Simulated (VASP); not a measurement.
# K3Pd (Pm-3m) in VASP: relaxation of cell and atoms with LDA

Aim: the relaxation of cell and atoms of K3Pd with LDA.

Program: VASP 6.6.1. These are calculated values, not measurements. Logs are shortened: lines on timing, memory, paths and dates and some standing lists are left out, and cuts for length are marked.

## 1. The cell of the first run

It takes space group Pm-3m (No. 221, cubic). Conventional cell: a = 5.445 Å, b = 5.445 Å, c = 5.445 Å, α = 90.00°, β = 90.00°, γ = 90.00°. K (site symmetry 4/mmm) has 8 K at 3.85 Å and 4 Pd at 3.85 Å within 5.1 Å. Pd (site symmetry m-3m) has 12 K at 3.85 Å within 5.1 Å.

## 2. Relaxation of cell and atoms, LDA

The input, INCAR:

```
ALGO = Normal
EDIFF = 1E-7
EDIFFG = -0.01
ENCUT = 500
GGA = CA
GGA_COMPAT = F
IBRION = 2
ISIF = 3
ISMEAR = -1
LASPH = T
LCHARG = F
LREAL = F
LWAVE = F
NELM = 120
NELMIN = 4
NSW = 80
PREC = Accurate
SIGMA = 0.1
```

The input, KPOINTS:

```
k-points
0
Gamma
  3 3 3
```

The input, POSCAR:

```
K3Pd
1.0
    5.4450130000      0.0000000000      0.0000000000
    0.0000000000      5.4450130000      0.0000000000
    0.0000000000      0.0000000000      5.4450130000
K Pd
3 1
Direct
    0.5000000000      0.5000000000      0.0000000000
    0.5000000000      0.0000000000      0.5000000000
    0.0000000000      0.5000000000      0.5000000000
    0.0000000000      0.0000000000      0.0000000000
```

Potentials or basis: VASP PAW LDA potentials, release 64 (K_sv, Pd).

Launch:

```
cat potpaw_LDA.64/K_sv/POTCAR potpaw_LDA.64/Pd/POTCAR > POTCAR
mpirun -np 1 vasp_std > vasp.out
```

OUTCAR:

```text
EDIFF = 1E-7
   EDIFFG = -0.01
   ENCUT = 500
   GGA = CA
   IBRION = 2
   ISIF = 3
   ISMEAR = -1
   LASPH = T
   LREAL = F
   NELM = 120
   NELMIN = 4
   NSW = 80
   PREC = Accurate

 ion  position               nearest neighbor table
   1  0.500  0.500  0.000-
   2  0.500  0.000  0.500-
   3  0.000  0.500  0.500-
   4  0.000  0.000  0.000-

  LATTYP: Found a simple cubic cell.
 ALAT       =     5.4450130000

  Lattice vectors:

 A1 = (   5.4450130000,   0.0000000000,   0.0000000000)
 A2 = (   0.0000000000,   5.4450130000,   0.0000000000)
 A3 = (   0.0000000000,   0.0000000000,   5.4450130000)

Analysis of symmetry for initial positions (statically):
=====================================================================
 Subroutine PRICEL returns:
 Original cell was already a primitive cell.

 Routine SETGRP: Setting up the symmetry group for a
 simple cubic supercell.

 Subroutine GETGRP returns: Found 48 space group operations
 (whereof 48 operations were pure point group operations)
 out of a pool of 48 trial point group operations.

The static configuration has the point symmetry O_h .

Analysis of symmetry for dynamics (positions and initial velocities):
=====================================================================
 Subroutine PRICEL returns:
 Original cell was already a primitive cell.

 Routine SETGRP: Setting up the symmetry group for a
 simple cubic supercell.

 Subroutine GETGRP returns: Found 48 space group operations
 (whereof 48 operations were pure point group operations)
 out of a pool of 48 trial point group operations.

The dynamic configuration has the point symmetry O_h .

 Subroutine INISYM returns: Found 48 space group operations
 (whereof 48 operations are pure point group operations),
 and found     1 'primitive' translations

----------------------------------------------------------------------------------------

                                     Primitive cell

  volume of cell :     161.4347

  direct lattice vectors                    reciprocal lattice vectors
     5.445013000  0.000000000  0.000000000     0.183654291  0.000000000  0.000000000
     0.000000000  5.445013000  0.000000000     0.000000000  0.183654291  0.000000000
     0.000000000  0.000000000  5.445013000     0.000000000  0.000000000  0.183654291

  length of vectors
     5.445013000  5.445013000  5.445013000     0.183654291  0.183654291  0.183654291

[... 51 lines left out ...]
   NGX,Y,Z   is equivalent  to a cutoff of  12.21, 12.21, 12.21 a.u.
   NGXF,Y,Z  is equivalent  to a cutoff of  24.43, 24.43, 24.43 a.u.
 SYSTEM =  unknown system
   PREC   = accura    normal or accurate (medium, high low for compatibility)
   ISTART =      0    job   : 0-new  1-cont  2-samecut
   ICHARG =      2    charge: 1-file 2-atom 10-const
   ISPIN  =      1    spin polarized calculation?
   LNONCOLLINEAR =      F non collinear calculations
   LSORBIT =      F    spin-orbit coupling
   LASPH  =      T    aspherical Exc in radial PAW
   ENCUT  =  500.0 eV  36.75 Ry    6.06 a.u.   9.93  9.93  9.93*2*pi/ulx,y,z
   NELM   =    120;   NELMIN=  4; NELMDL= -5     # of ELM steps
   EDIFF  = 0.1E-06   stopping-criterion for ELM
   LREAL  =      F    real-space projection
   EDIFFG = -.1E-01   stopping-criterion for IOM
   NSW    =     80    number of steps for IOM
   IBRION =      2    ionic relax: 0-MD 1-quasi-New 2-CG
   NFREE  =      1    steps in history (QN), initial steepest desc. (CG)
   ISIF   =      3    stress and relaxation
   ISYM   =      2    0-nonsym 1-usesym 2-fastsym
   POTIM  = 0.5000    time-step for ionic-motion
   TEBEG  =    0.0;   TEEND  =   0.0 temperature during run
   PSTRESS=    0.0 pullay stress
   NELECT =      37.0000    total number of electrons
   NUPDOWN=      -1.0000    fix difference up-down
   EMIN   =  10.00;   EMAX   =-10.00  energy-range for DOS
   EFERMI =   0.00;   METHOD = LEGACY
   ISMEAR =    -1;   SIGMA  =   0.10  broadening in eV -4-tet -1-fermi 0-gaus
   EFERMI_NEDOS =   21; number of points for ismear=-14 and -15
   IALGO  =     38    algorithm
   IMIX   =      4    mixing-type and parameters
     AMIX     =   0.40;   BMIX     =  1.00
     AMIX_MAG =   1.60;   BMIX_MAG =  1.00
  volume/ion in A,a.u.               =      40.36       272.35
  Fermi-wavevector in a.u.,A,eV,Ry     =   1.001866  1.893253 13.656662  1.003736
  Thomas-Fermi vector in A             =   2.134316
   LORBIT       =      0    0 simple, 1 ext, 2 COOP (PROOUT), +10 PAW based schemes
   GGA     = CA    functional components
   LHFCALC =     F    Hartree Fock is set to
   AEXX    =    0.0000 exact exchange contribution
   IVDW    =     0    specifies the selected vdW correction
   LEPSILON=     F    determine dielectric tensor
   LRPA    =     F    only Hartree local field effects (RPA)
 conjugate gradient relaxation of ions
 non-spin polarized calculation
  energy-cutoff  :      500.00
  volume of cell :      161.43
 maximum number of plane-waves:      4108
 NGX is ok and might be reduce to    40

--------------------------------------- Ionic step        1  -------------------------------------------

 number of electron      37.0000014 magnetization

 Free energy of the ion-electron system (eV)
  ---------------------------------------------------
  ext. energy  EPLUGINS =         0.00000000
  ---------------------------------------------------
  free energy    TOTEN  =        -8.74662121 eV

  energy without entropy =       -8.65568799  energy(sigma->0) =       -8.70115460

------------------------ aborting loop because EDIFF is reached ----------------------------------------

  FORCE on cell =-STRESS in cart. coord.  units (eV):
  Direction    XX          YY          ZZ          XY          YZ          ZX
  --------------------------------------------------------------------------------------
  -------------------------------------------------------------------------------------
  Total       -1.6317433     -1.6317433     -1.6317433      0.0000000      0.0000000      0.0000000
  in kB      -16.1944300    -16.1944300    -16.1944300      0.0000000      0.0000000      0.0000000
  external PRESSURE =     -16.1944300 kB  Pullay stress =       0.0000000 kB
[... 177 lines left out ...]
--------------------------------------- Ionic step        6  -------------------------------------------

 number of electron      36.9999999 magnetization

 Free energy of the ion-electron system (eV)
  ---------------------------------------------------
  ext. energy  EPLUGINS =         0.00000000
  ---------------------------------------------------
  free energy    TOTEN  =        -8.92339428 eV

  energy without entropy =       -8.83306974  energy(sigma->0) =       -8.87823201

 E-fermi :   1.9627     XC(G=0):  -8.4912

 val. band max:        1.9586036093   @ k =   0.3333   0.3333   0.0000
 cond. band min:       2.1960390813   @ k =   0.3333   0.3333   0.3333
 fundamental gap:      0.2374354720
 Fermi energy:         1.9626555650

 k-point     1 :       0.0000    0.0000    0.0000
  band No.  band energies     occupation
      1     -29.4775      2.00000
      2     -29.3562      2.00000
      3     -29.3562      2.00000
      4     -13.4809      2.00000
      5     -13.4809      2.00000
      6     -13.4809      2.00000
[... 120 lines left out ...]
  FREE ENERGIE OF THE ION-ELECTRON SYSTEM (eV)
  ---------------------------------------------------
  free  energy   TOTEN  =        -8.9233942764 eV

  energy  without entropy=       -8.8330697353  energy(sigma->0) =       -8.87823201

 reached required accuracy - stopping structural energy minimisation
```

OSZICAR:

```text
N       E                     dE             d eps       ncg     rms          rms(c)
DAV:   1     0.259930072020E+03    0.25993E+03   -0.16281E+04   176   0.139E+03
DAV:   2     0.906146161259E+01   -0.25087E+03   -0.24726E+03   222   0.403E+02
DAV:   3    -0.900902414687E+01   -0.18070E+02   -0.18004E+02   288   0.866E+01
[... 80 lines left out ...]
DAV:   6    -0.892335753926E+01    0.21092E-03   -0.18247E-03   274   0.228E-01    0.214E-02
DAV:   7    -0.892339332320E+01   -0.35784E-04   -0.25638E-04   308   0.581E-02    0.185E-02
DAV:   8    -0.892339449461E+01   -0.11714E-05   -0.96689E-06   224   0.160E-02    0.697E-03
DAV:   9    -0.892339428951E+01    0.20510E-06   -0.15219E-06   184   0.472E-03    0.102E-03
DAV:  10    -0.892339427638E+01    0.13129E-07   -0.28202E-07   156   0.209E-03
   6 F= -.89233943E+01 E0= -.88782320E+01  d E =-.176773E+00
```

Wall time 1.9 min (1 thread of Intel Xeon (Emerald Rapids), shared host); peak memory 0.2 GiB.

Results:

```yaml
Free_energy: -8.9234 eV
Relaxed_volume: 32.95 Å³/atom
Relaxed_cell: a = 5.089 Å, b = 5.089 Å, c = 5.089 Å, α = 90.00°, β = 90.00°, γ = 90.00°
Space_group_after_relaxing_to_0.1_Å: Pm-3m (No. 221)
Energy_gained_by_relaxing: 44.2 meV/atom
Ionic_steps: 6
Pressure_after_relaxing: 0.0 GPa
Band_gap_on_the_k_mesh: zero (an odd number of electrons rules out a gap without spin polarisation)
```

The path:
```csv
step,energy change (eV),largest force (eV/Å),pressure (GPa),volume (Å³)
1,0.0000,0.0000,-1.62,161.43
2,-0.0853,0.0000,-1.28,152.09
3,-0.1674,0.0000,-0.49,137.78
4,-0.0244,0.0000,2.83,111.91
5,-0.1764,0.0000,-0.11,132.98
6,-0.1768,0.0000,0.01,131.79
```

Final structure:
```
K Pd
1.0
     5.08898    0.00000    0.00000
     0.00000    5.08898    0.00000
     0.00000    0.00000    5.08898
K Pd
3 1
Cartesian
  2.5445 2.5445 0.0000
  2.5445 0.0000 2.5445
  0.0000 2.5445 2.5445
  0.0000 0.0000 0.0000
```

Caveat: the k points lie up to 0.41 Å⁻¹ apart in the final cell, too coarse for converged energies and pressures of a metal; the volume moved by over 15 % at a fixed basis, so the end points are rough.

The gap in the log of VASP goes by the Fermi energy; the results here count the filled bands.